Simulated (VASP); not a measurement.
# Al3Ni2 (P-3m1) in VASP: further runs, part 2 of 2

VASP 6.6.1.

**4. Single point, r2SCAN (strain +0.0250 x Voigt [1, 1, 0, 0, 0, 0])**

The input, POSCAR:

```
Al3Ni2
1.0
    4.1068893962      0.0000000000      0.0000000000
   -2.0534446981      3.5566705477      0.0000000000
    0.0000000000      0.0000000000      4.8615270261
Al Ni
3 2
Direct
    0.0000000000      0.0000000000      0.0000000000
    0.3333333333      0.6666666667      0.6484376367
    0.6666666667      0.3333333333      0.3515623633
    0.3333333333      0.6666666667      0.1462123368
    0.6666666667      0.3333333333      0.8537876632
```

The input, INCAR.step1:

```
ALGO = Normal
EDIFF = 1E-4
ENCUT = 520
GGA = PE
ISMEAR = 0
LASPH = True
LCHARG = False
LREAL = False
LWAVE = True
NBANDS = 22
NELM = 100
PREC = Accurate
SIGMA = 0.15
```

The input, INCAR.step2:

```
ALGO = Normal
EDIFF = 1E-6
ENCUT = 520
ISIF = 2
ISMEAR = 0
ISTART = 1
LASPH = True
LCHARG = False
LMIXTAU = True
LREAL = False
LWAVE = False
METAGGA = R2SCAN
NBANDS = 22
NELM = 100
PREC = Accurate
SIGMA = 0.15
```

The input, KPOINTS:

```
k-points
0
Gamma
  12 12 10
```

Potentials or basis: VASP PAW PBE potentials, release 64 (Al, Ni).

Command:

```sh
$ cat potpaw_PBE.64/Al/POTCAR potpaw_PBE.64/Ni/POTCAR > POTCAR
$ cp INCAR.step1 INCAR
$ mpirun -np 1 vasp_std > vasp.out
$ cp INCAR.step2 INCAR
$ mpirun -np 1 vasp_std > vasp.out
```

OUTCAR:

```text
EDIFF = 1E-6
   ENCUT = 520
   ISIF = 2
   ISMEAR = 0
   ISTART = 1
   LASPH = True
   LREAL = False
   METAGGA = R2SCAN
   NELM = 100
   PREC = Accurate

 ion  position               nearest neighbor table
   1  0.000  0.000  0.000-   4 2.48   5 2.48   5 2.48   4 2.48   5 2.48   4 2.48   2 2.92   3 2.92
                             2 2.92   3 2.92   3 2.92   2 2.92
   2  0.333  0.667  0.648-   4 2.42   4 2.44   5 2.57   5 2.57   5 2.57   3 2.78   3 2.78   3 2.78
                             1 2.92   1 2.92   1 2.92
[... 811 lines left out ...]
  --------------------------------------------------------------------------------------
  -------------------------------------------------------------------------------------
  Total       -3.5753667     -3.5753667     -1.4050221      0.0000000      0.0000000      0.0000000
  in kB      -80.6680997    -80.6680997    -31.7003740      0.0000000      0.0000000      0.0000000
  external PRESSURE =     -64.3455245 kB  Pullay stress =       0.0000000 kB

 VOLUME and BASIS-vectors are now :
 -----------------------------------------------------------------------------
  energy-cutoff  :      520.00
  volume of cell :       71.01
      direct lattice vectors                 reciprocal lattice vectors
     4.106889396  0.000000000  0.000000000     0.243493287  0.140580915  0.000000000
    -2.053444698  3.556670548  0.000000000     0.000000000  0.281161830  0.000000000
     0.000000000  0.000000000  4.861527026     0.000000000  0.000000000  0.205696686

 POSITION                                       TOTAL-FORCE (eV/Angst)
 -----------------------------------------------------------------------------------
      0.00000      0.00000      0.00000         0.000000      0.000000      0.000000
     -0.00000      2.37111      3.15240        -0.000000     -0.000000      0.028039
      2.05344      1.18556      1.70913         0.000000      0.000000     -0.028039
     -0.00000      2.37111      0.71082         0.000000      0.000000     -0.061074
      2.05344      1.18556      4.15071         0.000000     -0.000000      0.061074
 -----------------------------------------------------------------------------------
    total drift:                               -0.000000      0.000000      0.000000

  FREE ENERGIE OF THE ION-ELECTRON SYSTEM (eV)
  ---------------------------------------------------
  free  energy   TOTEN  =       -47.2606302090 eV

  energy  without entropy=      -47.2467181814  energy(sigma->0) =      -47.25367420
```

OUTCAR.step1:

```text
EDIFF = 1E-4
   ENCUT = 520
   GGA = PE
   ISMEAR = 0
[... 839 lines left out ...]
     -0.00000      2.37111      3.15240        -0.000000      0.000000     -0.056682
      2.05344      1.18556      1.70913        -0.000000     -0.000000      0.056682
     -0.00000      2.37111      0.71082         0.000000     -0.000000     -0.014389
      2.05344      1.18556      4.15071        -0.000000      0.000000      0.014389
 -----------------------------------------------------------------------------------
    total drift:                               -0.000000      0.000000      0.000000

  FREE ENERGIE OF THE ION-ELECTRON SYSTEM (eV)
  ---------------------------------------------------
  free  energy   TOTEN  =       -25.2250299270 eV

  energy  without entropy=      -25.2098713272  energy(sigma->0) =      -25.21745063
```

OSZICAR.step1:

```text
N       E                     dE             d eps       ncg     rms          rms(c)
DAV:   1     0.136318518229E+03    0.13632E+03   -0.11703E+04  7136   0.132E+03
DAV:   2    -0.214247780835E+02   -0.15774E+03   -0.14922E+03  7188   0.268E+02
DAV:   3    -0.281327087399E+02   -0.67079E+01   -0.65472E+01  8728   0.703E+01
DAV:   4    -0.282803975193E+02   -0.14769E+00   -0.14752E+00  8446   0.931E+00
DAV:   5    -0.282857976492E+02   -0.54001E-02   -0.53997E-02  8956   0.191E+00    0.177E+01
DAV:   6    -0.348111072961E+02   -0.65253E+01   -0.72552E+01  8210   0.151E+02    0.272E+01
DAV:   7    -0.254393642581E+02    0.93717E+01   -0.24393E+01  8272   0.908E+01    0.354E+00
DAV:   8    -0.252928955153E+02    0.14647E+00   -0.24966E+00 10994   0.183E+01    0.244E+00
DAV:   9    -0.252302375036E+02    0.62658E-01   -0.30657E-01  8668   0.880E+00    0.754E-01
DAV:  10    -0.252249779983E+02    0.52595E-02   -0.18428E-02 10928   0.205E+00    0.315E-01
DAV:  11    -0.252250383662E+02   -0.60368E-04   -0.12819E-03  8688   0.270E-01    0.963E-02
DAV:  12    -0.252250299270E+02    0.84392E-05   -0.76689E-05  5214   0.681E-02
   1 F= -.25225030E+02 E0= -.25217451E+02  d E =-.151586E-01
```

Wall time 21 min (1 thread of AMD EPYC 7R43 (Zen 3), shared host); peak memory 0.32 GiB.

Results:

```yaml
Free_energy: -47.2606 eV
Pressure: -6.4 GPa
Largest_force: 0.061 eV/Å
Band_gap_on_the_k_mesh: zero (an odd number of electrons rules out a gap without spin polarisation)
```

Forces on the atoms (eV/Å):
```
Al   0.000  0.000  0.000
Al   0.000  0.000  0.028
Al   0.000  0.000 -0.028
Ni   0.000  0.000 -0.061
Ni   0.000  0.000  0.061
```

Stress tensor (GPa, compression positive):
```
-8.07  0.00  0.00
 0.00 -8.07  0.00
 0.00  0.00 -3.17
```

Caveat: the cell differs from its parent crystal (strain +0.0250 x Voigt [1, 1, 0, 0, 0, 0]); the cell stands under tension; the PAW data sets were made with another functional, which shifts forces and pressure a little. Spin polarisation is off, so any magnetic state and its effect on volume and gap are missing.

**5. The runs side by side**

```csv
cell,gap on the mesh (eV),pressure (GPa),largest force (eV/Å)
"a = 3.606, b = 3.606, c = 4.862 Å, angles 90.0, 90.0, 120.0°, 5 atoms",none,48.5,0.75
"a = 3.806, b = 3.806, c = 4.862 Å, angles 90.0, 90.0, 120.0°, 5 atoms",none,18.4,0.29
"a = 4.107, b = 4.107, c = 4.862 Å, angles 90.0, 90.0, 120.0°, 5 atoms",none,-6.4,0.06
```

Alike in all rows: task single point; level r2SCAN; potentials or basis VASP PAW PBE potentials, release 64 (Al, Ni); no spin polarisation; k mesh 12 × 12 × 10; cutoff (eV) 520; smearing gaussian 0.15 eV.

Caveats: the PAW data sets were made with another functional, which shifts forces and pressure a little; the stress differs along the axes, from 26 to 60 GPa (at least some runs); the stress differs along the axes, from 10 to 23 GPa (at least some runs); the cell stands under tension (at least some runs).

Absolute energies hang on the potentials; compare differences alone.
